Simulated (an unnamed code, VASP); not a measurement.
Be3Zn2Se5: VASP beside the unnamed code

```
CELL_PARAMETERS angstrom
-1.90260 9.59469 2.69269
1.90260 -9.59469 2.69269
1.90260 9.59469 -2.69269
ATOMIC_POSITIONS crystal
Be 0.09048 0.99786 0.09262
Be 0.49416 0.99416 0.50000
Be 0.90524 0.99786 0.90738
Zn 0.30414 0.99980 0.30434
Zn 0.69545 0.99980 0.69566
Se 0.97236 0.78054 0.19182
Se 0.14063 0.73223 0.40840
Se 0.32383 0.73223 0.59160
Se 0.58872 0.78054 0.80818
Se 0.73499 0.73499 0.00000
```

Alike in both runs: functional PBE; k mesh 6 × 6 × 6; occupations gaussian, width 0.1 eV; no spin polarisation.

The unnamed code relaxed the structure, and its values are those at the end. VASP's run is a single point on that final structure, the one shown.

```csv
,VASP,unnamed code
version,VASP 6.6.1,unnamed code
potentials or method,"VASP PAW PBE potentials, release 64 (Be, Zn, Se)","scalar-relativistic, plane waves, PAW"
plane-wave cutoff (eV),520,420
valence electrons in the cell,60,110
```

The unnamed code gave:

| Quantity | Value |
| --- | --- |
| gap on the k mesh at the Fermi level (eV) | 2.37 |
| least direct gap on the mesh (eV) | 2.37 |
| pressure (GPa) | 0.0 |
| rms of the force components (eV/Å) | 0.009 |

Q: Estimate VASP's values.

A: gap on the k mesh at the Fermi level (eV): 2.36; least direct gap on the mesh (eV): 2.36; pressure (GPa): 0.2; rms of the force components (eV/Å): 0.011.

The functional is the same, so the differences come from potentials, cutoffs and numerics. VASP's potentials hold 60 valence electrons a cell and the unnamed code's 110, so a difference there can come from the potentials and not from the codes.

Time and hardware:

- unnamed code: 164 s of wall time on 4 threads of an Intel Xeon at 2.5 GHz (Skylake/Cascade Lake), started by `dft run input.yaml --threads 4 --pin off --max-ram 8192MiB --backend cpu --events-out ev --progress --plain --runs-dir out`.

Each time is that of a single run on a host shared with other jobs, which can slow it. The unnamed code's time covers its whole relaxation, of 5 steps. The unnamed code was a development build. These times show the scale of the cost.
